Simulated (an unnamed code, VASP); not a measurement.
**ScIr: VASP beside the unnamed code**

The input INCAR:

```
SYSTEM = ScIr
PREC = Accurate
ENCUT = 520
EDIFF = 1E-7
ISMEAR = -1
SIGMA = 0.05
LREAL = .False.
LASPH = .True.
NELM = 80
ALGO = Normal
ISIF = 2
LWAVE = .False.
LCHARG = .True.
GGA = CA
LELF = .True.
LVHAR = .True.
NBANDS = 17
```

Contents of KPOINTS:

```
regular mesh
0
Gamma
  9 9 9
  0 0 0
```

POSCAR

```
ScIr
1.0
    3.2060000000      0.0000000000      0.0000000000
    0.0000000000      3.2060000000      0.0000000000
    0.0000000000      0.0000000000      3.2060000000
Sc Ir
1 1
Direct
    0.4100000000      0.4100000000      0.4100000000
    0.0900000000      0.0900000000      0.0900000000
```

Input for the unnamed code:

```yaml
crystal:
  lattice:
    - [3.206, 0.0, 0.0]
    - [0.0, 3.206, 0.0]
    - [0.0, 0.0, 3.206]
  atoms:
    - { symbol: Sc, position: [0.41, 0.41, 0.41] }
    - { symbol: Ir, position: [0.09, 0.09, 0.09] }
kpoints:
  mp_grid: { grid: [9, 9, 9] }
scf:
  occupations: { method: fermi_dirac, width: 0.05 }
hamiltonian:
  xc: lda
  pseudopotentials: { kind: paw, level: accurate }
output:
  forces: true
  stress: true
  eigenvalues: true
```

Alike in both runs: task single point; functional LDA; k mesh 9 × 9 × 9; occupations fermi-dirac, width 0.05 eV; no spin polarisation.

|  | VASP | unnamed code |
| --- | --- | --- |
| version | VASP 6.6.1 | unnamed code |
| potentials or method | VASP PAW LDA potentials, release 64 (Sc_sv, Ir) | PAW with other files of the unnamed code's library (level accurate), scalar-relativistic |
| plane-wave cutoff (eV) | 520 | 920 |
| valence electrons in the cell | 20 | 42 |

```csv
,VASP,unnamed code,unnamed code less VASP
pressure (GPa),73.8,66.4,-7.38
"traceless stress, the component that is largest in VASP (GPa)",51.17,43.26,-7.916
rms of the force components (eV/Å),12.359,10.775,-1.5846
```

LDA's correlation is that of Perdew and Zunger in VASP and of Perdew and Wang (1992) in the unnamed code. Atom by atom the forces differ by 1.585 eV/Å (rms over components). The pressures are high and differ by over a tenth, so treat them with care. VASP's potentials hold 20 valence electrons a cell and the unnamed code's 42, so a difference there can come from the potentials and not from the codes.

Spin-orbit coupling is off throughout. Noted on VASP's run: the cell as given lies far from equilibrium.

Cost of the runs:

|  | VASP | unnamed code |
| --- | --- | --- |
| wall time | not given | 25 s |
| run on | 1 core | 1 thread |
| processor | AMD EPYC 7R13 (Zen 3) | Arm Neoverse V1 |
| launch command | `mpirun -np 1 vasp_std > vasp.out` | `dft run input.yaml --threads 1 --pin off --max-ram 2048MiB --backend cpu --events-out ev --progress --plain --runs-dir out` |

Each time is that of a single run on a shared host, so it is rough. A time includes anything else that the run computed. The unnamed code was a development build.
